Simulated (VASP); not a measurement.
Set up this calculation in VASP 6.6.1, as the native input.

| Item | Value |
| --- | --- |
| Task | relaxation of cell and atoms |
| Functional | PBE |
| Potentials or basis | VASP PAW PBE potentials, release 64 (Ga_d, P) |
| Cutoff | 500 eV |
| k mesh | 6 × 6 × 6 |
| Occupations | gaussian, width 0.1 eV |
| Spin | no spin polarisation |
| Dipole correction | no |
| Further INCAR settings | ALGO = Normal; EDIFF = 1e-07; IBRION = 2; EDIFFG = -0.04; NSW = 90; ISIF = 3 |

The structure of GaP2 lies in POSCAR:

```
GaP2
1.0
    4.1208694385      0.0000000000      0.0000000000
   -2.0604347193      3.5687776194      0.0000000000
    0.0000000000      0.0000000000      3.5832547743
Ga P
1 2
Direct
    0.0000000000      0.0000000000      0.0000000000
    0.3333333333      0.6666666667      0.5000000000
    0.6666666667      0.3333333333      0.5000000000
```

The cell was generated, and may not be a known phase.

The input as run:

INCAR

```
PREC     = Accurate       # precision mode
ENCUT    = 500            # plane-wave cutoff, eV
EDIFF    = 1E-7           # SCF threshold, eV
ISMEAR   = 0              # smearing method
SIGMA    = 0.1            # smearing width, eV
LREAL    = False          # projectors in reciprocal space
LASPH    = True           # aspherical terms in the spheres
NELM     = 120            # most SCF steps
ALGO     = Normal         # electronic algorithm
ISIF     = 3              # what is computed and relaxed
LWAVE    = False          # write WAVECAR
LCHARG   = False          # write CHGCAR
GGA      = PE             # functional
IBRION   = 2              # ionic algorithm
NSW      = 90             # ionic steps
EDIFFG   = -0.04          # ionic threshold
GGA_COMPAT= False        
NELMIN   = 4
```

KPOINTS

```
regular mesh
0
Gamma
  6 6 6
```

Potentials or basis: VASP PAW PBE potentials, release 64 (Ga_d, P).

Launch:

```sh
$ cat potpaw_PBE.64/Ga_d/POTCAR potpaw_PBE.64/P/POTCAR > POTCAR
$ mpirun -np 1 vasp_std > vasp.out
```

It gave:

The relaxed volume is 17.28 Å³/atom, the relaxed cell is a = 4.127 Å, b = 4.127 Å, c = 3.515 Å, α = 90.00°, β = 90.00°, γ = 120.00° and the space group after relaxing (to 0.1 Å) is P6/mmm (No. 191). The energy gained by relaxing is 1.3 meV/atom, the ionic steps are 5 and the pressure after relaxing is 0.0 GPa. The band gap on the k mesh is zero (an odd number of electrons rules out a gap without spin polarisation).

Caveat: an odd number of electrons without spin polarisation forces a metal; a magnetic or distorted state may lie lower.

Run time: 59 s on 1 thread of Intel Xeon 8481C, with other jobs on the host, peak memory 0.17 GiB.
